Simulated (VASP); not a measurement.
# Cd3NiO (Pm-3m) in VASP: notebook

Runs on Cd3NiO. Level: PBE. Tasks: single point, relaxation of cell and atoms.

All numbers are computed with VASP 6.6.1; they aren't measurements. Logs are shortened: lines on timing, memory, paths and dates and some standing lists are left out, and cuts for length are marked.

## (1) The cell of the first run

The structure is cubic, space group Pm-3m (No. 221). The conventional cell has a = 4.510 Å, b = 4.510 Å, c = 4.510 Å, α = 90.00°, β = 90.00°, γ = 90.00°. Cd (site symmetry 4/mmm) has 2 O at 2.26 Å within 3.0 Å. Ni (site symmetry m-3m) has 12 Cd at 3.19 Å and 8 O at 3.91 Å within 4.2 Å. Within 3.0 Å of O (site symmetry m-3m) lie 6 Cd at 2.26 Å.

The cell was built from a structure type or drawn by symmetry, and may not be a known phase.

## (2) Single point, PBE

INCAR reads:

```
ALGO = Normal
EDIFF = 1E-6
ENCUT = 520
GGA = PE
ISIF = 2
ISMEAR = 0
LASPH = True
LCHARG = True
LELF = True
LREAL = False
LVHAR = True
LWAVE = False
NBANDS = 34
NELM = 100
PREC = Accurate
SIGMA = 0.1
```

KPOINTS reads:

```
k-points
0
Gamma
  8 8 8
```

POSCAR reads:

```
Cd3NiO
1.0
    4.5100573817      0.0000000000      0.0000000000
    0.0000000000      4.5100573817      0.0000000000
    0.0000000000      0.0000000000      4.5100573817
Cd Ni O
3 1 1
Direct
    0.0000000000      0.5000000000      0.0000000000
    0.0000000000      0.0000000000      0.5000000000
    0.5000000000      0.0000000000      0.0000000000
    0.5000000000      0.5000000000      0.5000000000
    0.0000000000      0.0000000000      0.0000000000
```

Potentials or basis: VASP PAW PBE potentials, release 64 (Cd, Ni, O).

Started as:

```bash
$ cat potpaw_PBE.64/Cd/POTCAR potpaw_PBE.64/Ni/POTCAR potpaw_PBE.64/O/POTCAR > POTCAR
$ mpirun -np 1 vasp_std > vasp.out
```

OUTCAR:

```text
EDIFF = 1E-6
   ENCUT = 520
   GGA = PE
   ISIF = 2
   ISMEAR = 0
   LASPH = True
   LREAL = False
   NELM = 100
   PREC = Accurate

 ion  position               nearest neighbor table
   1  0.000  0.500  0.000-   5 2.26   5 2.26   4 3.19   2 3.19   2 3.19   4 3.19   2 3.19   3 3.19
                             3 3.19   2 3.19   3 3.19   4 3.19   4 3.19   3 3.19
   2  0.000  0.000  0.500-   5 2.26   5 2.26   4 3.19   1 3.19   1 3.19   3 3.19   3 3.19   1 3.19
                             4 3.19   1 3.19   3 3.19   4 3.19   3 3.19   4 3.19
   3  0.500  0.000  0.000-   5 2.26   5 2.26   4 3.19   1 3.19   2 3.19   4 3.19   1 3.19   4 3.19
                             4 3.19   1 3.19   2 3.19   2 3.19   2 3.19   1 3.19
   4  0.500  0.500  0.500-   1 3.19   2 3.19   3 3.19   1 3.19   3 3.19   2 3.19   3 3.19   3 3.19
                             1 3.19   2 3.19   1 3.19   2 3.19
   5  0.000  0.000  0.000-   1 2.26   2 2.26   3 2.26   2 2.26   1 2.26   3 2.26

  LATTYP: Found a simple cubic cell.
 ALAT       =     4.5100573817

  Lattice vectors:

 A1 = (   4.5100573817,   0.0000000000,   0.0000000000)
 A2 = (   0.0000000000,   4.5100573817,   0.0000000000)
 A3 = (   0.0000000000,   0.0000000000,   4.5100573817)

Analysis of symmetry for initial positions (statically):
=====================================================================
 Subroutine PRICEL returns:
 Original cell was already a primitive cell.

 Routine SETGRP: Setting up the symmetry group for a
 simple cubic supercell.

 Subroutine GETGRP returns: Found 48 space group operations
 (whereof 48 operations were pure point group operations)
 out of a pool of 48 trial point group operations.

The static configuration has the point symmetry O_h .

Analysis of symmetry for dynamics (positions and initial velocities):
=====================================================================
 Subroutine PRICEL returns:
 Original cell was already a primitive cell.

 Routine SETGRP: Setting up the symmetry group for a
 simple cubic supercell.

 Subroutine GETGRP returns: Found 48 space group operations
 (whereof 48 operations were pure point group operations)
 out of a pool of 48 trial point group operations.

The dynamic configuration has the point symmetry O_h .

 Subroutine INISYM returns: Found 48 space group operations
 (whereof 48 operations are pure point group operations),
 and found     1 'primitive' translations

----------------------------------------------------------------------------------------

                                     Primitive cell

  volume of cell :      91.7374

  direct lattice vectors                    reciprocal lattice vectors
     4.510057382  0.000000000  0.000000000     0.221726669  0.000000000  0.000000000
     0.000000000  4.510057382  0.000000000     0.000000000  0.221726669  0.000000000
     0.000000000  0.000000000  4.510057382     0.000000000  0.000000000  0.221726669

  length of vectors
     4.510057382  4.510057382  4.510057382     0.221726669  0.221726669  0.221726669

  position of ions in fractional coordinates (direct lattice)
     0.000000000  0.500000000  0.000000000
     0.000000000  0.000000000  0.500000000
     0.500000000  0.000000000  0.000000000
     0.500000000  0.500000000  0.500000000
     0.000000000  0.000000000  0.000000000

  ion indices of the primitive-cell ions
   primitive index   ion index
                 1           1
                 2           2
                 3           3
                 4           4
                 5           5

----------------------------------------------------------------------------------------

 KPOINTS: k-points

Automatic generation of k-mesh.
 Grid dimensions read from file:
 generate k-points for:    8    8    8

 Generating k-lattice:

  Cartesian coordinates                     Fractional coordinates (reciprocal lattice)
     0.027715834  0.000000000  0.000000000     0.125000000  0.000000000  0.000000000
     0.000000000  0.027715834  0.000000000     0.000000000  0.125000000  0.000000000
     0.000000000  0.000000000  0.027715834     0.000000000  0.000000000  0.125000000

  Length of vectors
     0.027715834  0.027715834  0.027715834

  Shift w.r.t. Gamma in fractional coordinates (k-lattice)
     0.000000000  0.000000000  0.000000000

 Subroutine IBZKPT returns following result:
 ===========================================

 Found     35 irreducible k-points:

 Following reciprocal coordinates:
            Coordinates               Weight
  0.000000  0.000000  0.000000      1.000000
  0.125000  0.000000  0.000000      6.000000
  0.250000  0.000000  0.000000      6.000000
  0.375000  0.000000  0.000000      6.000000
  0.500000  0.000000  0.000000      3.000000
  0.125000  0.125000  0.000000     12.000000
[... 16 lines left out ...]
  0.375000  0.375000  0.125000     24.000000
  0.500000  0.375000  0.125000     24.000000
 [... further k-points ...]
   k-points           NKPTS =     35   k-points in BZ     NKDIM =     35   number of bands    NBANDS=     34
   number of dos      NEDOS =    301   number of ions     NIONS =      5
   total plane-waves  NPLWV =  46656
   dimension x,y,z NGX =    36 NGY =   36 NGZ =   36
   dimension x,y,z NGXF=    72 NGYF=   72 NGZF=   72
   ions per type =               3   1   1
   NGX,Y,Z   is equivalent  to a cutoff of  13.27, 13.27, 13.27 a.u.
   NGXF,Y,Z  is equivalent  to a cutoff of  26.54, 26.54, 26.54 a.u.
 SYSTEM =  unknown system
   PREC   = accura    normal or accurate (medium, high low for compatibility)
   ISTART =      0    job   : 0-new  1-cont  2-samecut
   ICHARG =      2    charge: 1-file 2-atom 10-const
   ISPIN  =      1    spin polarized calculation?
   LNONCOLLINEAR =      F non collinear calculations
   LSORBIT =      F    spin-orbit coupling
   LASPH  =      T    aspherical Exc in radial PAW
   ENCUT  =  520.0 eV  38.22 Ry    6.18 a.u.   8.39  8.39  8.39*2*pi/ulx,y,z
   NELM   =    100;   NELMIN=  2; NELMDL= -5     # of ELM steps
   EDIFF  = 0.1E-05   stopping-criterion for ELM
   LREAL  =      F    real-space projection
   EDIFFG = 0.1E-04   stopping-criterion for IOM
   NSW    =      0    number of steps for IOM
   IBRION =     -1    ionic relax: 0-MD 1-quasi-New 2-CG
   NFREE  =      0    steps in history (QN), initial steepest desc. (CG)
   ISIF   =      2    stress and relaxation
   ISYM   =      2    0-nonsym 1-usesym 2-fastsym
   POTIM  = 0.5000    time-step for ionic-motion
   TEBEG  =    0.0;   TEEND  =   0.0 temperature during run
   PSTRESS=    0.0 pullay stress
   NELECT =      52.0000    total number of electrons
   NUPDOWN=      -1.0000    fix difference up-down
   EMIN   =  10.00;   EMAX   =-10.00  energy-range for DOS
   EFERMI =   0.00;   METHOD = LEGACY
   ISMEAR =     0;   SIGMA  =   0.10  broadening in eV -4-tet -1-fermi 0-gaus
   EFERMI_NEDOS =   21; number of points for ismear=-14 and -15
   IALGO  =     38    algorithm
   IMIX   =      4    mixing-type and parameters
     AMIX     =   0.40;   BMIX     =  1.00
     AMIX_MAG =   1.60;   BMIX_MAG =  1.00
  volume/ion in A,a.u.               =      18.35       123.81
  Fermi-wavevector in a.u.,A,eV,Ry     =   1.354858  2.560311 24.975412  1.835641
  Thomas-Fermi vector in A             =   2.481995
   LORBIT       =      0    0 simple, 1 ext, 2 COOP (PROOUT), +10 PAW based schemes
   GGA     = PE    functional components
   LHFCALC =     F    Hartree Fock is set to
   AEXX    =    0.0000 exact exchange contribution
   IVDW    =     0    specifies the selected vdW correction
   LEPSILON=     F    determine dielectric tensor
   LRPA    =     F    only Hartree local field effects (RPA)
 non-spin polarized calculation
 Gauss-broadening in eV      SIGMA  =   0.10
  energy-cutoff  :      520.00
  volume of cell :       91.74
 maximum number of plane-waves:      2517
 NGX is ok and might be reduce to    36
   NGX = 17   NGY = 17   NGZ = 17

 number of electron      52.0000019 magnetization

 Free energy of the ion-electron system (eV)
  ---------------------------------------------------
  ext. energy  EPLUGINS =         0.00000000
  ---------------------------------------------------
  free energy    TOTEN  =       -12.15188061 eV

  energy without entropy =      -12.13885764  energy(sigma->0) =      -12.14536913

 E-fermi :   2.9526     XC(G=0): -10.8471

 val. band max:        2.9313760032   @ k =   0.5000   0.3750   0.2500
 cond. band min:       2.9550331318   @ k =   0.2500   0.2500   0.0000
 fundamental gap:      0.0236571285
 Fermi energy:         2.9526312923

 k-point     1 :       0.0000    0.0000    0.0000
  band No.  band energies     occupation
      1     -16.5453      2.00000
      2      -6.1827      2.00000
      3      -6.1827      2.00000
      4      -6.1827      2.00000
      5      -5.9162      2.00000
      6      -5.9162      2.00000
[... 26 lines left out ...]
     33      10.1803      0.00000
     34      10.1803      0.00000

 k-point     2 :       0.1250    0.0000    0.0000
  band No.  band energies     occupation
      1     -16.5234      2.00000
      2      -6.1730      2.00000
      3      -6.1575      2.00000
      4      -6.1575      2.00000
      5      -5.9075      2.00000
      6      -5.8850      2.00000
[... 26 lines left out ...]
     33       9.8607      0.00000
     34       9.8607      0.00000

 k-point     3 :       0.2500    0.0000    0.0000
  band No.  band energies     occupation
      1     -16.4699      2.00000
      2      -6.1483      2.00000
      3      -6.0814      2.00000
      4      -6.0814      2.00000
      5      -5.8948      2.00000
      6      -5.8357      2.00000
[... 26 lines left out ...]
     33       9.0916      0.00000
     34       9.6961      0.00000
[... 704 lines left out ...]
 k-point    23 :       0.3750    0.3750    0.1250
  band No.  band energies     occupation
      1     -16.2598      2.00000
      2      -6.5266      2.00000
      3      -6.5139      2.00000
      4      -6.2003      2.00000
      5      -5.8191      2.00000
      6      -5.8020      2.00000
[... 26 lines left out ...]
     33      10.4540      0.00000
     34      10.8044      0.00000

 k-point    24 :       0.5000    0.3750    0.1250
  band No.  band energies     occupation
      1     -16.2360      2.00000
      2      -6.6421      2.00000
      3      -6.5550      2.00000
      4      -6.2123      2.00000
      5      -5.8384      2.00000
      6      -5.7649      2.00000
[... 26 lines left out ...]
     33       9.8482      0.00000
     34      10.6345      0.00000

 [... further k-points ...]

------------------------ aborting loop because EDIFF is reached ----------------------------------------

  FORCE on cell =-STRESS in cart. coord.  units (eV):
  Direction    XX          YY          ZZ          XY          YZ          ZX
  --------------------------------------------------------------------------------------
  -------------------------------------------------------------------------------------
  Total        0.4362640      0.4362640      0.4362640     -0.0000000      0.0000000     -0.0000000
  in kB        7.6192776      7.6192776      7.6192776     -0.0000000      0.0000000     -0.0000000
  external PRESSURE =       7.6192776 kB  Pullay stress =       0.0000000 kB

 VOLUME and BASIS-vectors are now :
 -----------------------------------------------------------------------------
  energy-cutoff  :      520.00
  volume of cell :       91.74
      direct lattice vectors                 reciprocal lattice vectors
     4.510057382  0.000000000  0.000000000     0.221726669  0.000000000  0.000000000
     0.000000000  4.510057382  0.000000000     0.000000000  0.221726669  0.000000000
     0.000000000  0.000000000  4.510057382     0.000000000  0.000000000  0.221726669

 POSITION                                       TOTAL-FORCE (eV/Angst)
 -----------------------------------------------------------------------------------
      0.00000      2.25503      0.00000         0.000000      0.000000      0.000000
      0.00000      0.00000      2.25503         0.000000      0.000000      0.000000
      2.25503      0.00000      0.00000         0.000000      0.000000      0.000000
      2.25503      2.25503      2.25503         0.000000      0.000000      0.000000
      0.00000      0.00000      0.00000         0.000000      0.000000      0.000000
 -----------------------------------------------------------------------------------
    total drift:                                0.000000      0.000000     -0.000000

  FREE ENERGIE OF THE ION-ELECTRON SYSTEM (eV)
  ---------------------------------------------------
  free  energy   TOTEN  =       -12.1518806131 eV

  energy  without entropy=      -12.1388576437  energy(sigma->0) =      -12.14536913
```

Wall time 3.1 min (1 thread of Intel Xeon 8259CL, shared host); peak memory 0.27 GiB.

Results:

| Quantity | Value |
| --- | --- |
| Free energy | -12.1519 eV |
| Pressure | 0.8 GPa |
| Band gap on the k mesh | zero (bands 26 and 27 overlap by 2.42 eV) |

Caveat: the run has no spin polarisation.

## (3) Relaxation of cell and atoms, PBE

INCAR reads:

```
ALGO = Normal
EDIFF = 1E-7
EDIFFG = -0.01
ENCUT = 600
GGA = PE
IBRION = 2
ISIF = 3
ISMEAR = 0
LASPH = T
LCHARG = F
LREAL = F
LWAVE = F
NELM = 100
NSW = 100
PREC = Accurate
SIGMA = 0.1
```

KPOINTS is that of step 2.

POSCAR is that of step 2.

Potentials or basis: VASP PAW PBE potentials, release 64 (Cd, Ni, O).

Started as:

```bash
$ cat potpaw_PBE.64/Cd/POTCAR potpaw_PBE.64/Ni/POTCAR potpaw_PBE.64/O/POTCAR > POTCAR
$ mpirun -np 1 vasp_std > vasp.out
```

It took 4.9 min on 1 thread of Intel Xeon 8259CL, shared host; peak memory 0.3 GiB.

It converged, with:

* Free energy: -12.1545 eV
* Relaxed volume: 18.51 Å³/atom
* Relaxed cell: a = 4.523 Å, b = 4.523 Å, c = 4.523 Å, α = 90.00°, β = 90.00°, γ = 90.00°
* Space group after relaxing (to 0.1 Å): Pm-3m (No. 221)
* Energy gained by relaxing: 0.3 meV/atom
* Ionic steps: 3
* Pressure after relaxing: 0.0 GPa
* Band gap on the k mesh: zero (bands 26 and 27 overlap by 2.38 eV)

The path:
| step | energy change (eV) | largest force (eV/Å) | pressure (GPa) | volume (Å³) |
| --- | --- | --- | --- | --- |
| 1 | 0.0000 | 0.0000 | 0.64 | 91.74 |
| 2 | -0.0016 | 0.0000 | -0.13 | 92.71 |
| 3 | -0.0017 | 0.0000 | 0.00 | 92.55 |

Final structure:
```
Cd Ni O
1.0
     4.52339    0.00000    0.00000
     0.00000    4.52339    0.00000
     0.00000    0.00000    4.52339
Cd Ni O
3 1 1
Direct
  0.00000 0.50000 0.00000
  0.00000 0.00000 0.50000
  0.50000 0.00000 0.00000
  0.50000 0.50000 0.50000
  0.00000 0.00000 0.00000
```

Levels at points of the mesh, in eV from the Fermi level:
```tsv
k point	band 23	band 24	band 25	band 26	band 27	band 28	band 29	band 30
(0.00, 0.00, 0.00)	-0.57	-0.57	-0.57	1.86	1.86	1.89	1.89	1.89
(0.50, 0.00, 0.00)	-0.78	-0.78	-0.58	-0.58	2.02	2.97	2.97	4.56
(0.50, 0.50, 0.00)	-0.80	-0.57	-0.47	0.07	0.07	0.40	5.02	5.02
(0.50, 0.50, 0.50)	-0.69	-0.69	-0.69	-0.52	-0.52	0.56	2.50	2.50
```

Caveat: the run has no spin polarisation. With open d or f shells a metallic result of PBE can be an artefact of self-interaction; +U or a hybrid may open a gap.
